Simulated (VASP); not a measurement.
Here is a VASP 6.6.1 calculation.

The input INCAR:

```
ALGO = Normal ; EDIFF = 1E-6
ENCUT = 520 ; GGA = PE
ISIF = 2 ; ISMEAR = -1
LASPH = True ; LCHARG = False
LREAL = False ; LWAVE = False
NBANDS = 30 ; NELM = 100
PREC = Accurate ; SIGMA = 0.035
```

Contents of KPOINTS:

```
k-points
0
Gamma
  3 3 3
```

The input POSCAR:

```
Na3Cd2
1.0
    8.2434680000      0.0000000000      0.0000000000
    0.0000000000      6.8380930000      0.0000000000
    0.0000000000      0.0000000000      5.5585730000
Na Cd
3 2
Direct
    0.5000000000      0.0000000000      0.0000000000
    0.0000000000      0.0000000000      0.5000000000
    0.0000000000      0.0000000000      0.0000000000
    0.5000000000      0.5000000000      0.5000000000
    0.5000000000      0.0000000000      0.5000000000
```

Potentials or basis: VASP PAW PBE potentials, release 64 (Na_pv, Cd).

The run is started by

```sh
$ cat potpaw_PBE.64/Na_pv/POTCAR potpaw_PBE.64/Cd/POTCAR > POTCAR
$ mpirun -np 1 vasp_std > vasp.out
```

(1) What does it give for the band gap on the k mesh?

(2) Predict the pressure.

## Answers

(1) zero (an odd number of electrons rules out a gap without spin polarisation).

(2) 0.4 GPa.

Caveat: the k points lie up to 0.38 Å⁻¹ apart, too coarse for converged energies and pressures of a metal.

The PBE single point behind this (5 atoms in its input) took 65 s of wall time on one MPI rank of AMD EPYC 7R13 (Zen 3). The host was shared, so the time is rough.
